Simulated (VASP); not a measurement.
# WC3 (Pm-3m) in VASP: notebook

The runs below take WC3 through single point, relaxation of cell and atoms, with PBE.

All numbers are computed with VASP 6.6.1; they aren't measurements. Logs are shortened: lines on timing, memory, paths and dates and some standing lists are left out, and cuts for length are marked.

### 1 The cell of the first run

It takes space group Pm-3m (No. 221, cubic). The conventional cell has a = 3.357 Å, b = 3.357 Å, c = 3.357 Å, α = 90.00°, β = 90.00°, γ = 90.00°. Within 3.1 Å of W (site symmetry m-3m) lie 12 C at 2.37 Å. Within 3.1 Å of C (site symmetry 4/mmm) lie 4 W at 2.37 Å and 8 C at 2.37 Å.

### 2 Single point, PBE

Contents of INCAR:

```
SYSTEM = WC3
ALGO = Normal ; EDIFF = 1E-6
ENCUT = 600 ; GGA = PE
GGA_COMPAT = .FALSE. ; ISIF = 2
ISMEAR = 0 ; LASPH = .TRUE.
LCHARG = .TRUE. ; LELF = .TRUE.
LREAL = .FALSE. ; LVHAR = .TRUE.
LWAVE = .FALSE. ; NBANDS = 21
NELM = 120 ; PREC = Accurate
SIGMA = 0.1
```

Contents of KPOINTS:

```
k-points
0
G
  6 6 6
  0 0 0
```

Contents of POSCAR:

```
WC3
1.0
    3.3574211778      0.0000000000      0.0000000000
    0.0000000000      3.3574211778      0.0000000000
    0.0000000000      0.0000000000      3.3574211778
W C
1 3
Direct
    0.0000000000      0.0000000000      0.0000000000
    0.0000000000      0.5000000000      0.5000000000
    0.5000000000      0.0000000000      0.5000000000
    0.5000000000      0.5000000000      0.0000000000
```

Potentials or basis: VASP PAW PBE potentials, release 64 (W_sv, C).

Command:

```bash
$ cat potpaw_PBE.64/W_sv/POTCAR potpaw_PBE.64/C/POTCAR > POTCAR
$ mpirun -np 1 vasp_std > vasp.out
```

OUTCAR:

```text
SYSTEM = WC3
   EDIFF = 1E-6
   ENCUT = 600
   GGA = PE
   ISIF = 2
   ISMEAR = 0
   LASPH = .TRUE.
   LREAL = .FALSE.
   NELM = 120
   PREC = Accurate

 ion  position               nearest neighbor table
   1  0.000  0.000  0.000-   2 2.37   3 2.37   4 2.37   2 2.37   3 2.37   2 2.37   4 2.37   2 2.37
                             3 2.37   4 2.37   3 2.37   4 2.37
   2  0.000  0.500  0.500-   1 2.37   1 2.37   1 2.37   1 2.37
   3  0.500  0.000  0.500-   1 2.37   1 2.37   1 2.37   1 2.37
   4  0.500  0.500  0.000-   1 2.37   1 2.37   1 2.37   1 2.37

  LATTYP: Found a simple cubic cell.
 ALAT       =     3.3574211778

  Lattice vectors:

 A1 = (   3.3574211778,   0.0000000000,   0.0000000000)
 A2 = (   0.0000000000,   3.3574211778,   0.0000000000)
 A3 = (   0.0000000000,   0.0000000000,   3.3574211778)

Analysis of symmetry for initial positions (statically):
=====================================================================
 Subroutine PRICEL returns:
 Original cell was already a primitive cell.

 Routine SETGRP: Setting up the symmetry group for a
 simple cubic supercell.

 Subroutine GETGRP returns: Found 48 space group operations
 (whereof 48 operations were pure point group operations)
 out of a pool of 48 trial point group operations.

The static configuration has the point symmetry O_h .

Analysis of symmetry for dynamics (positions and initial velocities):
=====================================================================
 Subroutine PRICEL returns:
 Original cell was already a primitive cell.

 Routine SETGRP: Setting up the symmetry group for a
 simple cubic supercell.

 Subroutine GETGRP returns: Found 48 space group operations
 (whereof 48 operations were pure point group operations)
 out of a pool of 48 trial point group operations.

The dynamic configuration has the point symmetry O_h .

 Subroutine INISYM returns: Found 48 space group operations
 (whereof 48 operations are pure point group operations),
 and found     1 'primitive' translations

----------------------------------------------------------------------------------------

                                     Primitive cell

  volume of cell :      37.8458

[... 81 lines left out ...]
   ISPIN  =      1    spin polarized calculation?
   LNONCOLLINEAR =      F non collinear calculations
   LSORBIT =      F    spin-orbit coupling
   LASPH  =      T    aspherical Exc in radial PAW
   ENCUT  =  600.0 eV  44.10 Ry    6.64 a.u.   6.71  6.71  6.71*2*pi/ulx,y,z
   NELM   =    120;   NELMIN=  2; NELMDL= -5     # of ELM steps
   EDIFF  = 0.1E-05   stopping-criterion for ELM
   LREAL  =      F    real-space projection
   EDIFFG = 0.1E-04   stopping-criterion for IOM
   NSW    =      0    number of steps for IOM
   IBRION =     -1    ionic relax: 0-MD 1-quasi-New 2-CG
   NFREE  =      0    steps in history (QN), initial steepest desc. (CG)
   ISIF   =      2    stress and relaxation
   ISYM   =      2    0-nonsym 1-usesym 2-fastsym
   POTIM  = 0.5000    time-step for ionic-motion
   TEBEG  =    0.0;   TEEND  =   0.0 temperature during run
   PSTRESS=    0.0 pullay stress
   NELECT =      26.0000    total number of electrons
   NUPDOWN=      -1.0000    fix difference up-down
   EMIN   =  10.00;   EMAX   =-10.00  energy-range for DOS
   EFERMI =   0.00;   METHOD = LEGACY
   ISMEAR =     0;   SIGMA  =   0.10  broadening in eV -4-tet -1-fermi 0-gaus
   EFERMI_NEDOS =   21; number of points for ismear=-14 and -15
   IALGO  =     38    algorithm
   IMIX   =      4    mixing-type and parameters
     AMIX     =   0.40;   BMIX     =  1.00
     AMIX_MAG =   1.60;   BMIX_MAG =  1.00
  volume/ion in A,a.u.               =       9.46        63.85
  Fermi-wavevector in a.u.,A,eV,Ry     =   1.444531  2.729767 28.390856  2.086669
  Thomas-Fermi vector in A             =   2.562815
   LORBIT       =      0    0 simple, 1 ext, 2 COOP (PROOUT), +10 PAW based schemes
   GGA     = PE    functional components
   LHFCALC =     F    Hartree Fock is set to
   AEXX    =    0.0000 exact exchange contribution
   IVDW    =     0    specifies the selected vdW correction
   LEPSILON=     F    determine dielectric tensor
   LRPA    =     F    only Hartree local field effects (RPA)
 non-spin polarized calculation
 Gauss-broadening in eV      SIGMA  =   0.10
  energy-cutoff  :      600.00
  volume of cell :       37.85
 maximum number of plane-waves:      1328
 NGX is ok and might be reduce to    28

 number of electron      25.9999996 magnetization

 Free energy of the ion-electron system (eV)
  ---------------------------------------------------
  ext. energy  EPLUGINS =         0.00000000
  ---------------------------------------------------
  free energy    TOTEN  =       -30.32465920 eV

  energy without entropy =      -30.31376476  energy(sigma->0) =      -30.31921198

 E-fermi :   9.2611     XC(G=0): -12.9967

 val. band max:        9.2284920137   @ k =   0.5000   0.3333   0.0000
 cond. band min:       9.3179693672   @ k =   0.5000   0.5000   0.0000
 fundamental gap:      0.0894773536
 Fermi energy:         9.2610814420

 k-point     1 :       0.0000    0.0000    0.0000
  band No.  band energies     occupation
      1     -66.1846      2.00000
      2     -30.2574      2.00000
      3     -30.2574      2.00000
      4     -30.2574      2.00000
      5      -6.9036      2.00000
      6       0.7545      2.00000
[... 469 lines left out ...]
     20      13.1979      0.00000
     21      14.0417      0.00000

------------------------ aborting loop because EDIFF is reached ----------------------------------------

  FORCE on cell =-STRESS in cart. coord.  units (eV):
  Direction    XX          YY          ZZ          XY          YZ          ZX
  --------------------------------------------------------------------------------------
  -------------------------------------------------------------------------------------
  Total       -5.2886198     -5.2886198     -5.2886198      0.0000000     -0.0000000      0.0000000
  in kB     -223.8903892   -223.8903892   -223.8903892      0.0000000     -0.0000000      0.0000000
  external PRESSURE =    -223.8903892 kB  Pullay stress =       0.0000000 kB

 VOLUME and BASIS-vectors are now :
 -----------------------------------------------------------------------------
  energy-cutoff  :      600.00
  volume of cell :       37.85
      direct lattice vectors                 reciprocal lattice vectors
     3.357421178  0.000000000  0.000000000     0.297847648  0.000000000  0.000000000
     0.000000000  3.357421178  0.000000000     0.000000000  0.297847648  0.000000000
     0.000000000  0.000000000  3.357421178     0.000000000  0.000000000  0.297847648

 POSITION                                       TOTAL-FORCE (eV/Angst)
 -----------------------------------------------------------------------------------
      0.00000      0.00000      0.00000         0.000000      0.000000      0.000000
      0.00000      1.67871      1.67871         0.000000      0.000000      0.000000
      1.67871      0.00000      1.67871         0.000000      0.000000      0.000000
      1.67871      1.67871      0.00000         0.000000      0.000000      0.000000
 -----------------------------------------------------------------------------------
    total drift:                               -0.000000      0.000000      0.000000

  FREE ENERGIE OF THE ION-ELECTRON SYSTEM (eV)
  ---------------------------------------------------
  free  energy   TOTEN  =       -30.3246591979 eV

  energy  without entropy=      -30.3137647635  energy(sigma->0) =      -30.31921198
```

OSZICAR:

```text
N       E                     dE             d eps       ncg     rms          rms(c)
DAV:   1     0.188788148768E+03    0.18879E+03   -0.14420E+04   840   0.146E+03
DAV:   2    -0.236247209248E+02   -0.21241E+03   -0.20308E+03   965   0.377E+02
DAV:   3    -0.344756202554E+02   -0.10851E+02   -0.10505E+02  1018   0.723E+01
DAV:   4    -0.346674320290E+02   -0.19181E+00   -0.19122E+00   974   0.940E+00
DAV:   5    -0.346690642278E+02   -0.16322E-02   -0.16321E-02   939   0.948E-01    0.264E+01
DAV:   6    -0.312331771113E+02    0.34359E+01   -0.11937E+01   880   0.295E+01    0.697E+00
DAV:   7    -0.304814773770E+02    0.75170E+00   -0.61335E+00   874   0.135E+01    0.669E+00
DAV:   8    -0.303639361168E+02    0.11754E+00   -0.87541E-01   869   0.584E+00    0.128E+00
DAV:   9    -0.303246356896E+02    0.39300E-01   -0.10706E-01   919   0.191E+00    0.365E-01
DAV:  10    -0.303247620229E+02   -0.12633E-03   -0.43821E-03   888   0.486E-01    0.215E-01
DAV:  11    -0.303246799814E+02    0.82042E-04   -0.54219E-04   884   0.140E-01    0.719E-02
DAV:  12    -0.303246673587E+02    0.12623E-04   -0.14580E-04   876   0.586E-02    0.232E-02
DAV:  13    -0.303246594009E+02    0.79578E-05   -0.16376E-05   921   0.268E-02    0.721E-03
DAV:  14    -0.303246591979E+02    0.20301E-06   -0.12059E-06   488   0.689E-03
   1 F= -.30324659E+02 E0= -.30319212E+02  d E =-.108944E-01
```

stdout:

```text
POSCAR found type information on POSCAR W C
 POSCAR found :  2 types and       4 ions
 scaLAPACK will be used
 LDA part: xc-table for (Slater+PW92), standard interpolation
 POSCAR, INCAR and KPOINTS ok, starting setup
 FFT: planning ... GRIDC
 FFT: planning ... GRID_SOFT
 FFT: planning ... GRID
 WAVECAR not read
 entering main loop
```

Wall time 21 s (1 thread of Intel Xeon 8481C, shared host); peak memory 0.17 GiB.

What came out:

```
Free energy            : -30.3247 eV
Pressure               : -22.4 GPa
Band gap on the k mesh : zero (bands 13 and 14 overlap by 1.70 eV)
```

Levels at points of the mesh, in eV from the Fermi level:
```tsv
k point	band 11	band 12	band 13	band 14	band 15	band 16
(0.00, 0.00, 0.00)	-0.32	-0.32	-0.32	0.52	0.52	0.52
(0.50, 0.00, 0.00)	-1.33	-1.33	-1.19	-0.08	0.71	1.97
(0.50, 0.50, 0.00)	-1.57	-0.64	-0.30	-0.30	0.06	1.21
(0.50, 0.50, 0.50)	-5.62	1.27	1.27	3.24	3.24	3.24
```

Caveat: the cell stands under tension; spin-orbit coupling is left out, which moves the levels of the heavy elements.

### 3 Relaxation of cell and atoms, PBE

Contents of INCAR:

```
ALGO     = Normal         # electronic algorithm
EDIFF    = 1E-7           # SCF threshold, eV
EDIFFG   = -0.04          # ionic threshold
ENCUT    = 600            # plane-wave cutoff, eV
GGA      = PE             # functional
GGA_COMPAT= False        
IBRION   = 2              # ionic algorithm
ISIF     = 3              # what is computed and relaxed
ISMEAR   = 0              # smearing method
LASPH    = True           # aspherical terms in the spheres
LCHARG   = False          # write CHGCAR
LREAL    = False          # projectors in reciprocal space
LWAVE    = False          # write WAVECAR
NELM     = 120            # most SCF steps
NELMIN   = 4            
NSW      = 90             # ionic steps
PREC     = Accurate       # precision mode
SIGMA    = 0.1            # smearing width, eV
```

Contents of KPOINTS:

```
k-points
0
Gamma
  6 6 6
```

POSCAR is that of step 2.

Potentials or basis: VASP PAW PBE potentials, release 64 (W_sv, C).

Command:

```bash
$ cat potpaw_PBE.64/W_sv/POTCAR potpaw_PBE.64/C/POTCAR > POTCAR
$ mpirun -np 1 vasp_std > vasp.out
```

OUTCAR:

```text
EDIFF = 1E-7
   EDIFFG = -0.04
   ENCUT = 600
   GGA = PE
   IBRION = 2
   ISIF = 3
   ISMEAR = 0
   LASPH = True
   LREAL = False
   NELM = 120
   NELMIN = 4
   NSW = 90
   PREC = Accurate

 ion  position               nearest neighbor table
   1  0.000  0.000  0.000-   2 2.37   3 2.37   4 2.37   2 2.37   3 2.37   2 2.37   4 2.37   2 2.37
                             3 2.37   4 2.37   3 2.37   4 2.37
   2  0.000  0.500  0.500-   1 2.37   1 2.37   1 2.37   1 2.37
   3  0.500  0.000  0.500-   1 2.37   1 2.37   1 2.37   1 2.37
   4  0.500  0.500  0.000-   1 2.37   1 2.37   1 2.37   1 2.37

  LATTYP: Found a simple cubic cell.
 ALAT       =     3.3574211778

  Lattice vectors:

 A1 = (   3.3574211778,   0.0000000000,   0.0000000000)
 A2 = (   0.0000000000,   3.3574211778,   0.0000000000)
 A3 = (   0.0000000000,   0.0000000000,   3.3574211778)

Analysis of symmetry for initial positions (statically):
=====================================================================
 Subroutine PRICEL returns:
 Original cell was already a primitive cell.

 Routine SETGRP: Setting up the symmetry group for a
 simple cubic supercell.

 Subroutine GETGRP returns: Found 48 space group operations
 (whereof 48 operations were pure point group operations)
 out of a pool of 48 trial point group operations.

The static configuration has the point symmetry O_h .

Analysis of symmetry for dynamics (positions and initial velocities):
=====================================================================
 Subroutine PRICEL returns:
 Original cell was already a primitive cell.

 Routine SETGRP: Setting up the symmetry group for a
 simple cubic supercell.

 Subroutine GETGRP returns: Found 48 space group operations
 (whereof 48 operations were pure point group operations)
 out of a pool of 48 trial point group operations.

The dynamic configuration has the point symmetry O_h .

 Subroutine INISYM returns: Found 48 space group operations
 (whereof 48 operations are pure point group operations),
 and found     1 'primitive' translations

----------------------------------------------------------------------------------------
[... 97 lines left out ...]
   NFREE  =      1    steps in history (QN), initial steepest desc. (CG)
   ISIF   =      3    stress and relaxation
   ISYM   =      2    0-nonsym 1-usesym 2-fastsym
   POTIM  = 0.5000    time-step for ionic-motion
   TEBEG  =    0.0;   TEEND  =   0.0 temperature during run
   PSTRESS=    0.0 pullay stress
   NELECT =      26.0000    total number of electrons
   NUPDOWN=      -1.0000    fix difference up-down
   EMIN   =  10.00;   EMAX   =-10.00  energy-range for DOS
   EFERMI =   0.00;   METHOD = LEGACY
   ISMEAR =     0;   SIGMA  =   0.10  broadening in eV -4-tet -1-fermi 0-gaus
   EFERMI_NEDOS =   21; number of points for ismear=-14 and -15
   IALGO  =     38    algorithm
   IMIX   =      4    mixing-type and parameters
     AMIX     =   0.40;   BMIX     =  1.00
     AMIX_MAG =   1.60;   BMIX_MAG =  1.00
  volume/ion in A,a.u.               =       9.46        63.85
  Fermi-wavevector in a.u.,A,eV,Ry     =   1.444531  2.729767 28.390856  2.086669
  Thomas-Fermi vector in A             =   2.562815
   LORBIT       =      0    0 simple, 1 ext, 2 COOP (PROOUT), +10 PAW based schemes
   GGA     = PE    functional components
   LHFCALC =     F    Hartree Fock is set to
   AEXX    =    0.0000 exact exchange contribution
   IVDW    =     0    specifies the selected vdW correction
   LEPSILON=     F    determine dielectric tensor
   LRPA    =     F    only Hartree local field effects (RPA)
 conjugate gradient relaxation of ions
 non-spin polarized calculation
 Gauss-broadening in eV      SIGMA  =   0.10
  energy-cutoff  :      600.00
  volume of cell :       37.85
 maximum number of plane-waves:      1328
 NGX is ok and might be reduce to    28

--------------------------------------- Ionic step        1  -------------------------------------------

 number of electron      25.9999996 magnetization

 Free energy of the ion-electron system (eV)
  ---------------------------------------------------
  ext. energy  EPLUGINS =         0.00000000
  ---------------------------------------------------
  free energy    TOTEN  =       -30.32465918 eV

  energy without entropy =      -30.31376563  energy(sigma->0) =      -30.31921241

 E-fermi :   9.2611     XC(G=0): -12.9967

 val. band max:        9.2285208894   @ k =   0.5000   0.3333   0.0000
 cond. band min:       9.3179958668   @ k =   0.5000   0.5000   0.0000
 fundamental gap:      0.0894749774
 Fermi energy:         9.2611215920

 k-point     1 :       0.0000    0.0000    0.0000
  band No.  band energies     occupation
      1     -66.1846      2.00000
      2     -30.2574      2.00000
      3     -30.2574      2.00000
      4     -30.2574      2.00000
      5      -6.9036      2.00000
      6       0.7545      2.00000
[... 464 lines left out ...]
--------------------------------------- Ionic step        3  -------------------------------------------

 number of electron      26.0000002 magnetization

 Free energy of the ion-electron system (eV)
  ---------------------------------------------------
  ext. energy  EPLUGINS =         0.00000000
  ---------------------------------------------------
  free energy    TOTEN  =       -30.59726907 eV

  energy without entropy =      -30.58686888  energy(sigma->0) =      -30.59206897

 E-fermi :  10.6124     XC(G=0): -13.5092

 val. band max:       10.5501195424   @ k =   0.5000   0.0000   0.0000
 cond. band min:      10.6295563777   @ k =   0.3333   0.3333   0.0000
 fundamental gap:      0.0794368353
 Fermi energy:        10.6124299654

 k-point     1 :       0.0000    0.0000    0.0000
  band No.  band energies     occupation
      1     -64.7467      2.00000
      2     -28.8718      2.00000
      3     -28.8718      2.00000
      4     -28.8718      2.00000
      5      -6.5681      2.00000
      6       1.6881      2.00000
[... 420 lines left out ...]
  FREE ENERGIE OF THE ION-ELECTRON SYSTEM (eV)
  ---------------------------------------------------
  free  energy   TOTEN  =       -30.5972690711 eV

  energy  without entropy=      -30.5868688788  energy(sigma->0) =      -30.59206897

 reached required accuracy - stopping structural energy minimisation
```

CONTCAR:

```text
WC3
   1.00000000000000
     3.2504342530844728    0.0000000000000000   -0.0000000000000000
    -0.0000000000000000    3.2504342530844728   -0.0000000000000000
     0.0000000000000000   -0.0000000000000000    3.2504342530844728
  W               C
     1     3
Direct
     0.0000000000000000    0.0000000000000000    0.0000000000000000
     0.0000000000000000    0.5000000000000000    0.5000000000000000
     0.5000000000000000    0.0000000000000000    0.5000000000000000
     0.5000000000000000    0.5000000000000000    0.0000000000000000

  0.00000000E+00  0.00000000E+00  0.00000000E+00
  0.00000000E+00  0.00000000E+00  0.00000000E+00
  0.00000000E+00  0.00000000E+00  0.00000000E+00
  0.00000000E+00  0.00000000E+00  0.00000000E+00
```

It used 46 s of CPU time on 1 thread of Intel Xeon 8481C, on a shared host.

Results:

```yaml
Free_energy: -30.5973 eV
Relaxed_volume: 8.59 Å³/atom
Relaxed_cell: a = 3.250 Å, b = 3.250 Å, c = 3.250 Å, α = 90.00°, β = 90.00°, γ = 90.00°
Space_group_after_relaxing_to_0.1_Å: Pm-3m (No. 221)
Energy_gained_by_relaxing: 68.2 meV/atom
Ionic_steps: 3
Pressure_after_relaxing: -0.6 GPa
Band_gap_on_the_k_mesh: zero (bands 13 and 14 overlap by 2.04 eV)
```

The path:
```
step  energy change (eV)  largest force (eV/Å)  pressure (GPa)  volume (Å³)
   1              0.0000                0.0000          -22.39        37.85
   2              0.0486                0.0000           35.03        31.06
   3             -0.2726                0.0000           -0.59        34.34
```

Final structure:
```
W C
1.0
     3.25043    0.00000    0.00000
     0.00000    3.25043    0.00000
     0.00000    0.00000    3.25043
W C
1 3
Direct
  0.00000 0.00000 0.00000
  0.00000 0.50000 0.50000
  0.50000 0.00000 0.50000
  0.50000 0.50000 0.00000
```

Caveat: spin-orbit coupling is left out, which moves the levels of the heavy elements.

The gap in the log of VASP goes by the Fermi energy; the results here count the filled bands.